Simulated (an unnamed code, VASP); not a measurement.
Ga3C: VASP beside the unnamed code

File INCAR:

```
SYSTEM = Ga3C
PREC = Accurate ; ENCUT = 600
EDIFF = 1E-7 ; ISMEAR = 0
SIGMA = 0.1 ; LREAL = .False.
LASPH = .True. ; NELM = 120
ALGO = Normal ; ISIF = 3
LWAVE = .False. ; LCHARG = .False.
GGA = PE ; IBRION = 2
NSW = 100 ; EDIFFG = -0.01
GGA_COMPAT = .False. ; NELMIN = 4
```

The input KPOINTS:

```
Automatic mesh
0
Gamma
  12 12 12
  0 0 0
```

The input POSCAR:

```
Ga3C
1.0
    0.0000000000      3.1430974439      3.1430974439
    3.1430974439      0.0000000000      3.1430974439
    3.1430974439      3.1430974439      0.0000000000
Ga C
3 1
Direct
    0.5000000000      0.5000000000      0.5000000000
    0.2500000000      0.2500000000      0.2500000000
    0.7500000000      0.7500000000      0.7500000000
    0.0000000000      0.0000000000      0.0000000000
```

Input for the unnamed code:

```yaml
crystal:
  lattice:
    - [0.0, 3.1430974439, 3.1430974439]
    - [3.1430974439, 0.0, 3.1430974439]
    - [3.1430974439, 3.1430974439, 0.0]
  atoms:
    - { symbol: Ga, position: [0.5, 0.5, 0.5] }
    - { symbol: Ga, position: [0.25, 0.25, 0.25] }
    - { symbol: Ga, position: [0.75, 0.75, 0.75] }
    - { symbol: C, position: [0.0, 0.0, 0.0] }
basis:
  ecutwfc: 420
kpoints:
  mp_grid: { grid: [12, 12, 12] }
hamiltonian:
  xc: pbe
scf:
  occupations: { method: gaussian, width: 0.1 }
output:
  forces: true
  stress: true
  eigenvalues: true
relax:
  adjacent_minimum: "off"
  f_tol: 0.01
  max_steps: 80
  cell: { stress_tol: 0.05 }
```

Alike in both runs: task relaxation of cell and atoms; functional PBE; k mesh 12 × 12 × 12; occupations gaussian, width 0.1 eV; no spin polarisation.

|  | VASP | unnamed code |
| --- | --- | --- |
| version | VASP 6.6.1 | unnamed code |
| potentials or method | VASP PAW PBE potentials, release 64 (Ga_d, C) | scalar-relativistic, plane waves, PAW |
| plane-wave cutoff (eV) | 600 | 420 |
| valence electrons in the cell | 43 | 43 |

|  | VASP | unnamed code | unnamed code less VASP |
| --- | --- | --- | --- |
| gap on the k mesh at the Fermi level, each at its own relaxed structure (eV) | none | none | - |
| relaxed volume (Å³/atom) | 15.62 | 15.62 | -0.001 |
| relaxed length of the cell vector where the two differ most in proportion (Å) | 4.454 | 4.454 | -0.0001 |

A gap of «none» marks a metal or a gap that the smearing closes.

How long it took:

- unnamed code: 22 s of wall time on 1 thread of an Intel Xeon Platinum 8259CL (Skylake/Cascade Lake), started by `dft run input.yaml --threads 1 --pin off --max-ram 2560MiB --backend cpu --events-out ev --progress --plain --runs-dir out`.

Each run was timed once on a shared host, so it is rough. The unnamed code's time covers its whole relaxation, of 3 steps. The unnamed code was a development build.
